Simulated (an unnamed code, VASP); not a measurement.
# Te3Pb4Se: VASP beside the unnamed code

```
Te Pb Se
1.0
     6.49257    0.00000    0.00000
     0.00000    6.49257    0.00000
     0.00000    0.00000    6.49257
Te Pb Se
3 4 1
Cartesian
  3.2463 0.0000 0.0000
  0.0000 0.0000 3.2463
  0.0000 3.2463 0.0000
  0.0000 3.2463 3.2463
  3.2463 3.2463 0.0000
  0.0000 0.0000 0.0000
  3.2463 0.0000 3.2463
  3.2463 3.2463 3.2463
```

Alike in both runs: functional PBE; k mesh 6 × 6 × 6; occupations gaussian, width 0.01 eV; no spin polarisation.

The unnamed code relaxed the structure, and its values are those at the end. VASP's run is a single point on that final structure, the one shown.

```csv
,VASP,unnamed code
version,VASP 6.6.1,unnamed code
potentials or method,"VASP PAW PBE potentials, release 64 (Te, Pb_d, Se)","scalar-relativistic, plane waves, PAW"
plane-wave cutoff (eV),500,420
valence electrons in the cell,80,120
```

The unnamed code gave:

```
gap on the k mesh at the Fermi level (eV) : 0.20
least direct gap on the mesh (eV)         : 0.20
pressure (GPa)                            : 0.0
```

**Question.** Estimate VASP's values.

**Answer.** gap on the k mesh at the Fermi level (eV): 0.21; least direct gap on the mesh (eV): 0.21; pressure (GPa): 0.0.

VASP's potentials hold 80 valence electrons a cell and the unnamed code's 120, so a difference there can come from the potentials and not from the codes.

Neither program's run includes spin-orbit coupling.

Run times:

- unnamed code: 90 s of wall time on 1 thread of an Arm Neoverse V1, started by `dft run input.yaml --threads 1 --pin off --max-ram 2560MiB --backend cpu --events-out ev --progress --plain --runs-dir out`.

Each time is that of a single run on a shared host, so it is rough. The unnamed code's time covers its whole relaxation, of 3 steps. The unnamed code was a development build.
